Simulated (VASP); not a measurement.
# KCl (P-1) in VASP: further runs

Runs on KCl. Level: PBE. Tasks: single point.

All numbers are computed with VASP 6.6.1; they aren't measurements. Logs are shortened: lines on timing, memory, paths and dates and some standing lists are left out, and cuts for length are marked.

## Step 1: The cell of the first run

The typed cell holds 4 atoms: a = 4.438 Å, b = 4.438 Å, c = 7.550 Å, α = 78.46°, β = 78.46°, γ = 63.47°.

## Step 2: Single point, PBE (atoms displaced along a vibrational mode, the cell strained)

INCAR reads:

```
SYSTEM = KCl
  ALGO = Normal
  EDIFF = 1E-6
  ENCUT = 520
  GGA = PE
  ISIF = 2
  ISMEAR = 0
  LASPH = .True.
  LCHARG = .True.
  LELF = .True.
  LREAL = .False.
  LVHAR = .True.
  LWAVE = .False.
  NBANDS = 24
  NELM = 60
  PREC = Accurate
  SIGMA = 0.05
```

KPOINTS reads:

```
k-points
0
Gamma
  6 6 6
  0 0 0
```

POSCAR reads:

```
KCl
1.0
    0.0000000000     -3.3014263759     -2.9664990624
   -3.3014263759      0.0000000000     -2.9664990624
    3.3014263759      3.3014263759     -5.9329981249
K Cl
2 2
Direct
   -0.0940348669      0.1212228875      0.0000000000
    0.5940348669      0.3787771125      0.5000000000
    0.7500000000      0.7500000000      0.7500000000
    0.2500000000      0.2500000000      0.2500000000
```

Potentials or basis: VASP PAW PBE potentials, release 64 (K_sv, Cl).

On the command line:

```
$ cat potpaw_PBE.64/K_sv/POTCAR potpaw_PBE.64/Cl/POTCAR > POTCAR
$ mpirun -np 1 vasp_std > vasp.out
```

OUTCAR:

```text
SYSTEM = KCl
   EDIFF = 1E-6
   ENCUT = 520
   GGA = PE
   ISIF = 2
   ISMEAR = 0
   LASPH = .True.
   LREAL = .False.
   NELM = 60
   PREC = Accurate

 ion  position               nearest neighbor table
   1  0.906  0.121  0.000-   3 2.92   4 2.93   4 3.02   3 3.09
   2  0.594  0.379  0.500-   3 2.92   4 2.93   4 3.02   3 3.09
   3  0.750  0.750  0.750-   2 2.92   1 2.92   2 3.09   1 3.09
   4  0.250  0.250  0.250-   1 2.93   2 2.93   1 3.02   2 3.02

  LATTYP: Found a base centered monoclinic cell.
 ALAT       =     7.5497880089
 B/A-ratio  =     0.6184176232
 C/A-ratio  =     1.0000000000
 COS(beta)  =    -0.2351192867

  Lattice vectors:

 A1 = (   0.0000000000,   3.3014263759,   2.9664990624)
 A2 = (   3.3014263759,   0.0000000000,   2.9664990624)
 A3 = (   3.3014263759,   3.3014263759,  -5.9329981249)

Analysis of symmetry for initial positions (statically):
=====================================================================
 Subroutine PRICEL returns:
 Original cell was already a primitive cell.

 Routine SETGRP: Setting up the symmetry group for a
 base centered monoclinic supercell.

 Subroutine GETGRP returns: Found  2 space group operations
 (whereof  1 operations were pure point group operations)
 out of a pool of  4 trial point group operations.

The static configuration has the point symmetry C_1 .
 The point group associated with its full space group is S_2 .

Analysis of symmetry for dynamics (positions and initial velocities):
=====================================================================
 Subroutine PRICEL returns:
 Original cell was already a primitive cell.

 Routine SETGRP: Setting up the symmetry group for a
 base centered monoclinic supercell.

 Subroutine GETGRP returns: Found  2 space group operations
 (whereof  1 operations were pure point group operations)
 out of a pool of  4 trial point group operations.

The dynamic configuration has the point symmetry C_1 .
 The point group associated with its full space group is S_2 .

 Subroutine INISYM returns: Found  2 space group operations
 (whereof  1 operations are pure point group operations),
 and found     1 'primitive' translations
[... 92 lines left out ...]
   ICHARG =      2    charge: 1-file 2-atom 10-const
   ISPIN  =      1    spin polarized calculation?
   LNONCOLLINEAR =      F non collinear calculations
   LSORBIT =      F    spin-orbit coupling
   LASPH  =      T    aspherical Exc in radial PAW
   ENCUT  =  520.0 eV  38.22 Ry    6.18 a.u.   8.25  8.25 14.04*2*pi/ulx,y,z
   NELM   =     60;   NELMIN=  2; NELMDL= -5     # of ELM steps
   EDIFF  = 0.1E-05   stopping-criterion for ELM
   LREAL  =      F    real-space projection
   EDIFFG = 0.1E-04   stopping-criterion for IOM
   NSW    =      0    number of steps for IOM
   IBRION =     -1    ionic relax: 0-MD 1-quasi-New 2-CG
   NFREE  =      0    steps in history (QN), initial steepest desc. (CG)
   ISIF   =      2    stress and relaxation
   ISYM   =      2    0-nonsym 1-usesym 2-fastsym
   POTIM  = 0.5000    time-step for ionic-motion
   TEBEG  =    0.0;   TEEND  =   0.0 temperature during run
   PSTRESS=    0.0 pullay stress
   NELECT =      32.0000    total number of electrons
   NUPDOWN=      -1.0000    fix difference up-down
   EMIN   =  10.00;   EMAX   =-10.00  energy-range for DOS
   EFERMI =   0.00;   METHOD = LEGACY
   ISMEAR =     0;   SIGMA  =   0.05  broadening in eV -4-tet -1-fermi 0-gaus
   EFERMI_NEDOS =   21; number of points for ismear=-14 and -15
   IALGO  =     38    algorithm
   IMIX   =      4    mixing-type and parameters
     AMIX     =   0.40;   BMIX     =  1.00
     AMIX_MAG =   1.60;   BMIX_MAG =  1.00
  volume/ion in A,a.u.               =      32.33       218.19
  Fermi-wavevector in a.u.,A,eV,Ry     =   1.027754  1.942173 14.371528  1.056277
  Thomas-Fermi vector in A             =   2.161715
   LORBIT       =      0    0 simple, 1 ext, 2 COOP (PROOUT), +10 PAW based schemes
   GGA     = PE    functional components
   LHFCALC =     F    Hartree Fock is set to
   AEXX    =    0.0000 exact exchange contribution
   IVDW    =     0    specifies the selected vdW correction
   LEPSILON=     F    determine dielectric tensor
   LRPA    =     F    only Hartree local field effects (RPA)
 non-spin polarized calculation
 Gauss-broadening in eV      SIGMA  =   0.05
  energy-cutoff  :      520.00
  volume of cell :      129.33
 maximum number of plane-waves:      3509
 NGX is ok and might be reduce to    36

 number of electron      31.9999995 magnetization

 Free energy of the ion-electron system (eV)
  ---------------------------------------------------
  ext. energy  EPLUGINS =         0.00000000
  ---------------------------------------------------
  free energy    TOTEN  =       -13.30646975 eV

  energy without entropy =      -13.30646975  energy(sigma->0) =      -13.30646975

 E-fermi :  -1.6825     XC(G=0):  -7.3448

 val. band max:       -1.9975297667   @ k =   0.0000   0.0000   0.0000
 cond. band min:       3.0478990271   @ k =   0.0000   0.0000   0.0000
 fundamental gap:      5.0454287937
 Fermi energy:        -1.6825493387

 k-point     1 :       0.0000    0.0000    0.0000
  band No.  band energies     occupation
      1     -29.2178      2.00000
      2     -29.2024      2.00000
      3     -14.3774      2.00000
      4     -14.1308      2.00000
      5     -12.7161      2.00000
      6     -12.7015      2.00000
[... 637 lines left out ...]
     23       7.8745      0.00000
     24       8.1523      0.00000

 [... further k-points ...]

------------------------ aborting loop because EDIFF is reached ----------------------------------------

  FORCE on cell =-STRESS in cart. coord.  units (eV):
  Direction    XX          YY          ZZ          XY          YZ          ZX
  --------------------------------------------------------------------------------------
  -------------------------------------------------------------------------------------
  Total        1.2896109      0.4518830      2.4408438      0.4351990      0.0362380     -0.3181312
  in kB       15.9757715      5.5979520     30.2373087      5.3912689      0.4489184     -3.9410272
  external PRESSURE =      17.2703441 kB  Pullay stress =       0.0000000 kB

 VOLUME and BASIS-vectors are now :
 -----------------------------------------------------------------------------
  energy-cutoff  :      520.00
  volume of cell :      129.33
      direct lattice vectors                 reciprocal lattice vectors
     0.000000000 -3.301426376 -2.966499062     0.075724845 -0.227174534 -0.084274424
    -3.301426376  0.000000000 -2.966499062    -0.227174534  0.075724845 -0.084274424
     3.301426376  3.301426376 -5.932998125     0.075724845  0.075724845 -0.084274424

 POSITION                                       TOTAL-FORCE (eV/Angst)
 -----------------------------------------------------------------------------------
     -0.40021     -2.99098     -3.04715         0.351642     -0.208208      0.212251
      0.40021     -0.31045     -5.85234        -0.351642      0.208208     -0.212251
      0.00000      0.00000     -8.89950         0.000000     -0.000000     -0.000000
      0.00000      0.00000     -2.96650         0.000000     -0.000000      0.000000
 -----------------------------------------------------------------------------------
    total drift:                                0.000000     -0.000000      0.000000

  FREE ENERGIE OF THE ION-ELECTRON SYSTEM (eV)
  ---------------------------------------------------
  free  energy   TOTEN  =       -13.3064697547 eV

  energy  without entropy=      -13.3064697547  energy(sigma->0) =      -13.30646975
```

OSZICAR:

```text
N       E                     dE             d eps       ncg     rms          rms(c)
DAV:   1     0.229612843050E+03    0.22961E+03   -0.13796E+04  5376   0.115E+03
DAV:   2     0.450362522759E+01   -0.22511E+03   -0.21307E+03  6896   0.304E+02
DAV:   3    -0.135539061818E+02   -0.18058E+02   -0.17976E+02  8944   0.722E+01
DAV:   4    -0.139574709083E+02   -0.40356E+00   -0.40290E+00  7840   0.112E+01
DAV:   5    -0.139712628550E+02   -0.13792E-01   -0.13791E-01  8072   0.160E+00    0.525E+00
DAV:   6    -0.133111841526E+02    0.66008E+00   -0.11799E+00  6664   0.446E+00    0.415E+00
DAV:   7    -0.132740169616E+02    0.37167E-01   -0.34261E-01  7048   0.256E+00    0.253E+00
DAV:   8    -0.133045410073E+02   -0.30524E-01   -0.68197E-02  7600   0.147E+00    0.503E-01
DAV:   9    -0.133042339802E+02    0.30703E-03   -0.63184E-03  7136   0.386E-01    0.151E-01
DAV:  10    -0.133063995841E+02   -0.21656E-02   -0.23037E-03  6704   0.272E-01    0.560E-02
DAV:  11    -0.133064546434E+02   -0.55059E-04   -0.10055E-04  8920   0.525E-02    0.153E-02
DAV:  12    -0.133064682548E+02   -0.13611E-04   -0.16970E-05  6952   0.286E-02    0.299E-03
DAV:  13    -0.133064694762E+02   -0.12215E-05   -0.18962E-06  6256   0.901E-03    0.284E-03
DAV:  14    -0.133064697547E+02   -0.27849E-06   -0.44636E-07  5176   0.429E-03
   1 F= -.13306470E+02 E0= -.13306470E+02  d E =-.875634E-21
```

Wall time 3.2 min (1 thread of Intel Xeon Platinum 8488C (Sapphire Rapids), shared host); peak memory 0.44 GiB.

What came out:

```yaml
Free_energy: -13.3065 eV
Pressure: 1.7 GPa
Largest_force: 0.460 eV/Å
Band_gap_on_the_k_mesh: 5.05 eV
```

Forces on the atoms (eV/Å):
```
K    0.352 -0.208  0.212
K   -0.352  0.208 -0.212
Cl   0.000  0.000  0.000
Cl   0.000  0.000  0.000
```

Caveat: the cell differs from its parent crystal (atoms displaced along a vibrational mode, the cell strained). A k mesh can miss the band edges.

(Continued in part 2 of 2.)
